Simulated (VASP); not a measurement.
# H3CCl in VASP: notebook

Runs on H3CCl. Level: PBE+D3(BJ). Tasks: single point, relaxation of the atoms.

Everything below comes from runs of VASP 6.6.1. Logs are shortened: lines on timing, memory, paths and dates and some standing lists are left out, and cuts for length are marked.

## Step 1: The cell of the first run

The cell holds a molecule in a box, 5 atoms: a = 10.800 Å, b = 11.400 Å, c = 11.300 Å, α = 90.00°, β = 90.00°, γ = 90.00°.

## Step 2: Single point, PBE+D3(BJ)

Contents of INCAR:

```
ALGO = Normal
EDIFF = 1E-6
ENCUT = 520
GGA = PE
ISIF = 2
ISMEAR = 0
IVDW = 12
LASPH = T
LCHARG = F
LREAL = F
LWAVE = F
NBANDS = 15
NELM = 80
PREC = Accurate
SIGMA = 0.01
```

Contents of KPOINTS:

```
k-points
0
Gamma
  1 1 1
```

Contents of POSCAR:

```
H3CCl
1.0
   10.8000000000      0.0000000000      0.0000000000
    0.0000000000     11.4000000000      0.0000000000
    0.0000000000      0.0000000000     11.3000000000
H C Cl
3 1 1
Direct
    0.5000000000      0.5975541034      0.5102758940
    0.4168427632      0.4985571948      0.4155250435
    0.5831572368      0.4985571948      0.4155250435
    0.5000000000      0.5106616185      0.4693309256
    0.5000000000      0.4025866473      0.5842574023
```

Potentials or basis: VASP PAW PBE potentials, release 64 (H, C, Cl).

Command:

```bash
> cat potpaw_PBE.64/H/POTCAR potpaw_PBE.64/C/POTCAR potpaw_PBE.64/Cl/POTCAR > POTCAR
> mpirun -np 1 vasp_gam > vasp.out
```

OUTCAR:

```text
EDIFF = 1E-6
   ENCUT = 520
   GGA = PE
   ISIF = 2
   ISMEAR = 0
   IVDW = 12
   LASPH = T
   LREAL = F
   NELM = 80
   PREC = Accurate
 IVDW          = 12

 ion  position               nearest neighbor table
   1  0.500  0.598  0.510-   4 1.09
   2  0.417  0.499  0.416-   4 1.09
   3  0.583  0.499  0.416-   4 1.09
   4  0.500  0.511  0.469-   2 1.09   3 1.09   1 1.09   5 1.79
   5  0.500  0.403  0.584-   4 1.79

  LATTYP: Found a simple orthorhombic cell.
 ALAT       =    10.8000000000
 B/A-ratio  =     1.0462962963
 C/A-ratio  =     1.0555555556

  Lattice vectors:

 A1 = ( -10.8000000000,   0.0000000000,   0.0000000000)
 A2 = (   0.0000000000,   0.0000000000,  11.3000000000)
 A3 = (   0.0000000000,  11.4000000000,   0.0000000000)

Analysis of symmetry for initial positions (statically):
=====================================================================
 Subroutine PRICEL returns:
 Original cell was already a primitive cell.

 Routine SETGRP: Setting up the symmetry group for a
 simple orthorhombic supercell.

 Subroutine GETGRP returns: Found  2 space group operations
 (whereof  2 operations were pure point group operations)
 out of a pool of  8 trial point group operations.

The static configuration has the point symmetry C_1h.

Analysis of symmetry for dynamics (positions and initial velocities):
=====================================================================
 Subroutine PRICEL returns:
 Original cell was already a primitive cell.

 Routine SETGRP: Setting up the symmetry group for a
 simple orthorhombic supercell.

 Subroutine GETGRP returns: Found  2 space group operations
 (whereof  2 operations were pure point group operations)
 out of a pool of  8 trial point group operations.

The dynamic configuration has the point symmetry C_1h.

 Subroutine INISYM returns: Found  2 space group operations
 (whereof  2 operations are pure point group operations),
 and found     1 'primitive' translations

----------------------------------------------------------------------------------------

                                     Primitive cell

  volume of cell :    1391.2560

  direct lattice vectors                    reciprocal lattice vectors
    10.800000000  0.000000000  0.000000000     0.092592593  0.000000000  0.000000000
     0.000000000 11.400000000  0.000000000     0.000000000  0.087719298  0.000000000
     0.000000000  0.000000000 11.300000000     0.000000000  0.000000000  0.088495575

  length of vectors
    10.800000000 11.400000000 11.300000000     0.092592593  0.087719298  0.088495575

  position of ions in fractional coordinates (direct lattice)
     0.500000000  0.597554103  0.510275894
     0.416842763  0.498557195  0.415525043
     0.583157237  0.498557195  0.415525043
     0.500000000  0.510661619  0.469330926
     0.500000000  0.402586647  0.584257402

  ion indices of the primitive-cell ions
   primitive index   ion index
                 1           1
                 2           2
                 3           3
                 4           4
                 5           5

----------------------------------------------------------------------------------------

 KPOINTS: k-points

Automatic generation of k-mesh.
 Grid dimensions read from file:
 generate k-points for:    1    1    1

 Generating k-lattice:

  Cartesian coordinates                     Fractional coordinates (reciprocal lattice)
     0.092592593  0.000000000  0.000000000     1.000000000  0.000000000  0.000000000
     0.000000000  0.087719298  0.000000000     0.000000000  1.000000000  0.000000000
     0.000000000  0.000000000  0.088495575     0.000000000  0.000000000  1.000000000

  Length of vectors
     0.092592593  0.087719298  0.088495575

  Shift w.r.t. Gamma in fractional coordinates (k-lattice)
     0.000000000  0.000000000  0.000000000

 Subroutine IBZKPT returns following result:
 ===========================================

 Found      1 irreducible k-points:

 Following reciprocal coordinates:
            Coordinates               Weight
  0.000000  0.000000  0.000000      1.000000
   k-points           NKPTS =      1   k-points in BZ     NKDIM =      1   number of bands    NBANDS=     15
   number of dos      NEDOS =    301   number of ions     NIONS =      5
   total plane-waves  NPLWV = 604800
   dimension x,y,z NGX =    80 NGY =   90 NGZ =   84
   dimension x,y,z NGXF=   160 NGYF=  180 NGZF=  168
   ions per type =               3   1   1
   NGX,Y,Z   is equivalent  to a cutoff of  12.31, 13.12, 12.36 a.u.
   NGXF,Y,Z  is equivalent  to a cutoff of  24.63, 26.25, 24.72 a.u.
 SYSTEM =  unknown system
   PREC   = accura    normal or accurate (medium, high low for compatibility)
   ISTART =      0    job   : 0-new  1-cont  2-samecut
   ICHARG =      2    charge: 1-file 2-atom 10-const
   ISPIN  =      1    spin polarized calculation?
   LNONCOLLINEAR =      F non collinear calculations
   LSORBIT =      F    spin-orbit coupling
   LASPH  =      T    aspherical Exc in radial PAW
   ENCUT  =  520.0 eV  38.22 Ry    6.18 a.u.  20.08 21.20 21.01*2*pi/ulx,y,z
   NELM   =     80;   NELMIN=  2; NELMDL= -5     # of ELM steps
   EDIFF  = 0.1E-05   stopping-criterion for ELM
   LREAL  =      F    real-space projection
   EDIFFG = 0.1E-04   stopping-criterion for IOM
   NSW    =      0    number of steps for IOM
   IBRION =     -1    ionic relax: 0-MD 1-quasi-New 2-CG
   NFREE  =      0    steps in history (QN), initial steepest desc. (CG)
   ISIF   =      2    stress and relaxation
   ISYM   =      2    0-nonsym 1-usesym 2-fastsym
   POTIM  = 0.5000    time-step for ionic-motion
   TEBEG  =    0.0;   TEEND  =   0.0 temperature during run
   PSTRESS=    0.0 pullay stress
   NELECT =      14.0000    total number of electrons
   NUPDOWN=      -1.0000    fix difference up-down
   EMIN   =  10.00;   EMAX   =-10.00  energy-range for DOS
   EFERMI =   0.00;   METHOD = LEGACY
   ISMEAR =     0;   SIGMA  =   0.01  broadening in eV -4-tet -1-fermi 0-gaus
   EFERMI_NEDOS =   21; number of points for ismear=-14 and -15
   IALGO  =     38    algorithm
   IMIX   =      4    mixing-type and parameters
     AMIX     =   0.40;   BMIX     =  1.00
     AMIX_MAG =   1.60;   BMIX_MAG =  1.00
  volume/ion in A,a.u.               =     278.25      1877.73
  Fermi-wavevector in a.u.,A,eV,Ry     =   0.353440  0.667904  1.699633  0.124920
  Thomas-Fermi vector in A             =   1.267685
   LORBIT       =      0    0 simple, 1 ext, 2 COOP (PROOUT), +10 PAW based schemes
   GGA     = PE    functional components
   LHFCALC =     F    Hartree Fock is set to
   AEXX    =    0.0000 exact exchange contribution
   IVDW    =    12    specifies the selected vdW correction
   LEPSILON=     F    determine dielectric tensor
   LRPA    =     F    only Hartree local field effects (RPA)
 non-spin polarized calculation
 Gauss-broadening in eV      SIGMA  =   0.01
  energy-cutoff  :      520.00
  volume of cell :     1391.26
 maximum number of plane-waves:     18675
   NGX = 41   NGY = 43   NGZ = 43

 number of electron      14.0000000 magnetization

 Free energy of the ion-electron system (eV)
  ---------------------------------------------------
  ext. energy  EPLUGINS =         0.00000000
  ---------------------------------------------------
  free energy    TOTEN  =       -22.42786784 eV

  energy without entropy =      -22.42786784  energy(sigma->0) =      -22.42786784

 E-fermi :  -6.8206     XC(G=0):  -0.7077

 val. band max:       -6.8678494680   @ k =   0.0000   0.0000   0.0000
 cond. band min:      -0.6518855641   @ k =   0.0000   0.0000   0.0000
 fundamental gap:      6.2159639039
 Fermi energy:        -6.8205620597

 k-point     1 :       0.0000    0.0000    0.0000
  band No.  band energies     occupation
      1     -21.0581      2.00000
      2     -16.5357      2.00000
      3     -10.7454      2.00000
      4     -10.7453      2.00000
      5     -10.0543      2.00000
      6      -6.8685      2.00000
      7      -6.8678      2.00000
      8      -0.6519      0.00000
      9      -0.3016      0.00000
     10       0.7510      0.00000
     11       0.7914      0.00000
     12       0.8139      0.00000
     13       1.0603      0.00000
     14       1.0732      0.00000
     15       1.1476      0.00000

------------------------ aborting loop because EDIFF is reached ----------------------------------------

 Edisp (eV)   -0.06013

 E8    (eV) :    -0.0180

  FORCE on cell =-STRESS in cart. coord.  units (eV):
  Direction    XX          YY          ZZ          XY          YZ          ZX
  --------------------------------------------------------------------------------------
  -------------------------------------------------------------------------------------
  Total      -0.03106    -0.12539    -0.13497     0.00000     0.08756     0.00000
  in kB      -0.03577    -0.14440    -0.15543     0.00000     0.10084     0.00000
  external pressure =       -0.11 kB  Pullay stress =        0.00 kB

 VOLUME and BASIS-vectors are now :
 -----------------------------------------------------------------------------
  energy-cutoff  :      520.00
  volume of cell :     1391.26
      direct lattice vectors                 reciprocal lattice vectors
    10.800000000  0.000000000  0.000000000     0.092592593  0.000000000  0.000000000
     0.000000000 11.400000000  0.000000000     0.000000000  0.087719298  0.000000000
     0.000000000  0.000000000 11.300000000     0.000000000  0.000000000  0.088495575

 POSITION                                       TOTAL-FORCE (eV/Angst)
 -----------------------------------------------------------------------------------
      5.40000      6.81212      5.76612         0.000000      0.019348      0.006936
      4.50190      5.68355      4.69543        -0.016404     -0.001403     -0.012526
      6.29810      5.68355      4.69543         0.016404     -0.001403     -0.012526
      5.40000      5.82154      5.30344         0.000000     -0.076974      0.081918
      5.40000      4.58949      6.60211         0.000000      0.060433     -0.063803
 -----------------------------------------------------------------------------------
    total drift:                               -0.000000      0.000301     -0.000457

  FREE ENERGIE OF THE ION-ELECTRON SYSTEM (eV)
  ---------------------------------------------------
  free  energy   TOTEN  =       -22.4879931402 eV

  energy  without entropy=      -22.4879931402  energy(sigma->0) =      -22.48799314
```

Wall time 70 s (1 thread of Intel Xeon Platinum 8559C (Emerald Rapids), shared host); peak memory 1.1 GiB.

Results:

| Item | Value |
| --- | --- |
| Free energy | -22.4880 eV |
| Largest force | 0.112 eV/Å |
| Gap between the frontier levels | 6.22 eV |
| Dispersion energy per atom | -0.012 eV |

Forces in eV/Å, atoms in the order of the input:
```
H    0.000  0.019  0.007
H   -0.016 -0.001 -0.013
H    0.016 -0.001 -0.013
C    0.000 -0.077  0.082
Cl   0.000  0.060 -0.064
```

Levels at points of the mesh, in eV from the valence-band top:
| k point | band 5 | band 6 | band 7 | band 8 | band 9 | band 10 |
| --- | --- | --- | --- | --- | --- | --- |
| (0.00, 0.00, 0.00) | -3.19 | 0.00 | 0.00 | 6.22 | 6.57 | 7.62 |

## Step 3: Relaxation of the atoms, PBE+D3(BJ)

Contents of INCAR:

```
SYSTEM = H3CCl
PREC     = Accurate       ! precision mode
ENCUT    = 520            ! plane-wave cutoff, eV
EDIFF    = 1E-7           ! SCF threshold, eV
ISMEAR   = 0              ! smearing method
SIGMA    = 0.01           ! smearing width, eV
LREAL    = .FALSE.        ! projectors in reciprocal space
LASPH    = .TRUE.         ! aspherical terms in the spheres
NELM     = 80             ! most SCF steps
ALGO     = Normal         ! electronic algorithm
ISIF     = 2              ! what is computed and relaxed
LWAVE    = .FALSE.        ! write WAVECAR
LCHARG   = .FALSE.        ! write CHGCAR
GGA      = PE             ! functional
IVDW     = 12             ! dispersion correction
IBRION   = 2              ! ionic algorithm
NSW      = 80             ! ionic steps
EDIFFG   = -0.01          ! ionic threshold
```

Contents of KPOINTS:

```
Automatic mesh
0
G
  1 1 1
  0 0 0
```

Contents of POSCAR:

```
H3CCl
1.0
   10.8000000000      0.0000000000      0.0000000000
    0.0000000000     11.4000000000      0.0000000000
    0.0000000000      0.0000000000     11.3000000000
H C Cl
3 1 1
Direct
    0.5000000000      0.5975757557      0.5103006609
    0.4165257105      0.4984533963      0.4157021697
    0.5834742895      0.4984533963      0.4157021697
    0.5000000000      0.5110099661      0.4689114782
    0.5000000000      0.4024242443      0.5842978303
```

Potentials or basis: VASP PAW PBE potentials, release 64 (H, C, Cl).

Command:

```bash
> cat potpaw_PBE.64/H/POTCAR potpaw_PBE.64/C/POTCAR potpaw_PBE.64/Cl/POTCAR > POTCAR
> mpirun -np 1 vasp_gam > vasp.out
```

It took 4.6 min on 1 thread of Intel Xeon Platinum 8559C (Emerald Rapids), shared host; peak memory 1.2 GiB.

It converged, with:

| Quantity | Value |
| --- | --- |
| Free energy | -22.4882 eV |
| Energy gained by relaxing | 0.4 meV/atom |
| Ionic steps | 8 |
| Largest force after relaxing | 0.005 eV/Å |
| Gap between the frontier levels | 6.23 eV |
| Dispersion energy per atom | -0.012 eV |

Forces in eV/Å, atoms in the order of the input:
```
H    0.000 -0.001  0.003
H    0.000  0.000 -0.005
H    0.000  0.000 -0.005
C    0.000  0.001  0.004
Cl   0.000  0.000  0.003
```

Step by step:
| step | energy change (eV) | largest force (eV/Å) | pressure (GPa) |
| --- | --- | --- | --- |
| 1 | 0.0000 | 0.2990 | -0.02 |
| 2 | 0.0001 | 0.3179 | -0.01 |
| 3 | -0.0016 | 0.0596 | -0.02 |
| 4 | -0.0018 | 0.0449 | 0.00 |
| 5 | -0.0018 | 0.0301 | -0.01 |
| 6 | -0.0018 | 0.0624 | -0.01 |
| 7 | -0.0018 | 0.0164 | -0.01 |
| 8 | -0.0018 | 0.0049 | -0.01 |

Final structure:
```yaml
crystal:
  lattice:
    - [10.80000, 0.00000, 0.00000]
    - [0.00000, 11.40000, 0.00000]
    - [0.00000, 0.00000, 11.30000]
  atoms:
    - { symbol: H, position: [0.50000, 0.59757, 0.51023] }
    - { symbol: H, position: [0.41682, 0.49855, 0.41557] }
    - { symbol: H, position: [0.58318, 0.49855, 0.41557] }
    - { symbol: C, position: [0.50000, 0.51051, 0.46949] }
    - { symbol: Cl, position: [0.50000, 0.40273, 0.58406] }
```

Levels at points of the mesh, in eV from the valence-band top:
| k point | band 4 | band 5 | band 6 | band 7 | band 8 | band 9 | band 10 | band 11 |
| --- | --- | --- | --- | --- | --- | --- | --- | --- |
| (0.00, 0.00, 0.00) | -3.88 | -3.21 | 0.00 | 0.00 | 6.23 | 6.58 | 7.62 | 7.66 |
